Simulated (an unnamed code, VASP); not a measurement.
# SnPb3O4: VASP beside the unnamed code

```
Sn Pb O
1.0
     4.00177    0.00000    0.00000
     0.00000    4.00177    0.00000
     0.00000    0.00000   10.91296
Sn Pb O
1 3 4
Direct
  0.50000 0.50000 0.39244
  0.00000 0.00000 0.11676
  0.00000 0.00000 0.60553
  0.50000 0.50000 0.89483
  0.00000 0.50000 0.00354
  0.00000 0.50000 0.49168
  0.50000 0.00000 0.00354
  0.50000 0.00000 0.49168
```

Alike in both runs: functional PBE; k mesh 8 × 8 × 4; occupations gaussian, width 0.02 eV; no spin polarisation.

The unnamed code relaxed the structure, and its values are those at the end. VASP's run is a single point on that final structure, the one shown.

|  | VASP | unnamed code |
| --- | --- | --- |
| version | VASP 6.6.1 | unnamed code |
| potentials or method | VASP PAW PBE potentials, release 64 (Sn_d, Pb_d, O) | scalar-relativistic, plane waves, PAW |
| plane-wave cutoff (eV) | 520 | 420 |
| valence electrons in the cell | 80 | 80 |

The unnamed code gave:

| Property | Result |
| --- | --- |
| gap on the k mesh at the Fermi level (eV) | 1.48 |
| least direct gap on the mesh (eV) | 1.76 |
| pressure (GPa) | 0.0 |
| rms of the force components (eV/Å) | 0.000 |

Q: What did VASP give for the same quantities?

A: gap on the k mesh at the Fermi level (eV): 1.48; least direct gap on the mesh (eV): 1.73; pressure (GPa): 0.1; rms of the force components (eV/Å): 0.020.

Neither program's run includes spin-orbit coupling.

How long it took:

|  | VASP | unnamed code |
| --- | --- | --- |
| wall time | not given | 27 s |
| run on | 1 core | 4 threads |
| processor | Intel Xeon Platinum 8559C (Emerald Rapids) | Arm Neoverse V2 |
| launch command | `mpirun -np 1 vasp_std > vasp.out` | `dft run input.yaml --threads 4 --pin off --max-ram 8192MiB --backend cpu --events-out ev --progress --plain --runs-dir out` |

Each time is that of a single run on a shared host, so it is rough. The unnamed code's time covers its whole relaxation, of 2 steps. The unnamed code was a development build.
